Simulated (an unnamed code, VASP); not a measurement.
## NaI in VASP and in the unnamed code

```xyz
2
Lattice="4.0746 0.0000 0.0000 0.0000 4.0746 0.0000 0.0000 0.0000 4.0746" Properties=species:S:1:pos:R:3 pbc="T T T"
Na    0.0000    0.0000    0.0000
I     2.0373    2.0373    2.0373
```

Alike in both runs: task single point; functional PBE; k mesh 4 × 4 × 4; occupations gaussian, width 0.1 eV; no spin polarisation.

```csv
,VASP,unnamed code
version,VASP 6.6.1,unnamed code
potentials or method,"VASP PAW PBE potentials, release 64 (Na_pv, I)","scalar-relativistic, plane waves, PAW"
plane-wave cutoff (eV),520,420
valence electrons in the cell,14,26
```

The unnamed code gave:

* gap on the k mesh at the Fermi level (eV): 2.25
* least direct gap on the mesh (eV): 2.83
* pressure (GPa): 0.0

Problem. What did VASP give for the same quantities?

Solution. gap on the k mesh at the Fermi level (eV): 2.25; least direct gap on the mesh (eV): 2.82; pressure (GPa): 0.0.

VASP's potentials hold 14 valence electrons a cell and the unnamed code's 26, so a difference there can come from the potentials and not from the codes.

Neither program's run includes spin-orbit coupling.

Cost of the runs:

|  | VASP | unnamed code |
| --- | --- | --- |
| wall time | not given | 2.1 s |
| run on | 1 core | 1 thread |
| processor | Intel Xeon Platinum 8259CL (Skylake/Cascade Lake) | Intel Xeon Platinum 8259CL (Skylake/Cascade Lake) |
| launch command | `mpirun -np 1 vasp_std > vasp.out` | `dft run input.yaml --threads 1 --pin off --max-ram 2560MiB --backend cpu --events-out ev --progress --plain --runs-dir out` |

Each run was timed once on a shared host, so it is rough. A time includes anything else that the run computed. The unnamed code was a development build. These times show the scale of the cost.
